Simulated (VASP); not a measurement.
Here is a VASP 6.6.1 calculation.

The input INCAR:

```
  ALGO = Fast
  EDIFF = 1E-7
  ENCUT = 520
  GGA = PS
  ISIF = 2
  ISMEAR = 0
  LASPH = True
  LCHARG = False
  LREAL = False
  LWAVE = False
  NBANDS = 44
  NELM = 60
  PREC = Accurate
  SIGMA = 0.15
```

The input KPOINTS:

```
k-points
0
Gamma
  12 12 12
```

Contents of POSCAR:

```
CoSn
1.0
    5.5102827386      0.0000000000      0.0000000000
   -2.7551413693      4.7720448337      0.0000000000
    0.0000000000      0.0000000000      3.7404411593
Co Sn
3 3
Direct
    0.0000000000      0.5000000000      0.0000000000
    0.5000000000      0.5000000000      0.0000000000
    0.5000000000      0.0000000000      0.0000000000
    0.6666666667      0.3333333333      0.5000000000
    0.3333333333      0.6666666667      0.5000000000
    0.0000000000      0.0000000000      0.0000000000
```

Potentials or basis: VASP PAW PBE potentials, release 64 (Co, Sn_d).

The run is started by

```bash
$ cat potpaw_PBE.64/Co/POTCAR potpaw_PBE.64/Sn_d/POTCAR > POTCAR
$ mpirun -np 1 vasp_std > vasp.out
```

Question: Predict the pressure.

Answer: 3.7 GPa.

Question: What does it give for the band gap on the k mesh?

Answer: Zero (an odd number of electrons rules out a gap without spin polarisation).

Stress tensor (GPa, compression positive):
```
-5.89  0.00  0.00
 0.00 -5.89  0.00
 0.00  0.00 23.00
```

Caveat: the stress differs along the axes, from -6 to 23 GPa; the PAW data sets were made with another functional, which shifts forces and pressure a little; spin-orbit coupling is left out, which moves the levels of the heavy elements; the run has no spin polarisation. Spin polarisation is off, so any magnetic state and its effect on volume and gap are missing.

Run time: the PBEsol single point behind this (6 atoms in its input) took 9.2 min (wall time) on one MPI rank of AMD EPYC 9R45 (Zen 5). The host was shared, so the time is rough.
